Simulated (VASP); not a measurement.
Here is a VASP 6.6.1 calculation.

POSCAR

```
ZnO
1.0
    3.1109778848      0.0000000000      0.0000000000
   -1.5554889424      2.6941858789      0.0000000000
    0.0000000000      0.0000000000     24.6000000000
Zn O
1 1
Direct
    0.3333333333      0.6666666667      0.3333333333
    0.6666666667      0.3333333333      0.3333333333
```

Contents of INCAR.step1:

```
SYSTEM = ZnO
PREC     = Accurate       ! precision mode
ENCUT    = 580            ! plane-wave cutoff, eV
ISMEAR   = 0              ! smearing method
SIGMA    = 0.01           ! smearing width, eV
LREAL    = .False.        ! projectors in reciprocal space
LASPH    = .True.         ! aspherical terms in the spheres
NELM     = 120            ! most SCF steps
LDIPOL   = .True.       
IDIPOL   = 3            
DIPOL    = 0.5 0.5 0.333
NBANDS   = 16             ! bands
GGA      = PE             ! functional
ALGO     = Normal         ! electronic algorithm
EDIFF    = 1E-5           ! SCF threshold, eV
LWAVE    = .True.         ! write WAVECAR
LCHARG   = .False.        ! write CHGCAR
GGA_COMPAT= .False.      
NELMDL   = -8
```

File INCAR.step2:

```
SYSTEM = ZnO
PREC     = Accurate       ! precision mode
ENCUT    = 580            ! plane-wave cutoff, eV
EDIFF    = 1E-6           ! SCF threshold, eV
ISMEAR   = 0              ! smearing method
SIGMA    = 0.01           ! smearing width, eV
LREAL    = .False.        ! projectors in reciprocal space
LASPH    = .True.         ! aspherical terms in the spheres
NELM     = 120            ! most SCF steps
ALGO     = Normal         ! electronic algorithm
ISIF     = 2              ! what is computed and relaxed
LWAVE    = .False.        ! write WAVECAR
LCHARG   = .False.        ! write CHGCAR
LDIPOL   = .True.       
IDIPOL   = 3            
DIPOL    = 0.5 0.5 0.333
METAGGA  = R2SCAN         ! meta-GGA
LMIXTAU  = .True.       
NBANDS   = 16             ! bands
ISTART   = 1            
GGA_COMPAT= .False.
```

File KPOINTS:

```
regular mesh
0
Gamma
  12 12 1
  0 0 0
```

Potentials or basis: VASP PAW PBE potentials, release 64 (Zn, O).

The run is started by

```bash
$ cat potpaw_PBE.64/Zn/POTCAR potpaw_PBE.64/O/POTCAR > POTCAR
$ cp INCAR.step1 INCAR
$ mpirun -np 1 vasp_std > vasp.out
$ cp INCAR.step2 INCAR
$ mpirun -np 1 vasp_std > vasp.out
```

Q: Estimate the band gap on the k mesh.

A: 1.99 eV.

Caveat: the cell differs from its parent crystal (strain -4.0%).

Run time: the r2SCAN single point behind this (2 atoms in its input) needed 3.5 min of wall time on one MPI rank of Intel Xeon (Emerald Rapids). The host was shared with other jobs, which can slow a run.
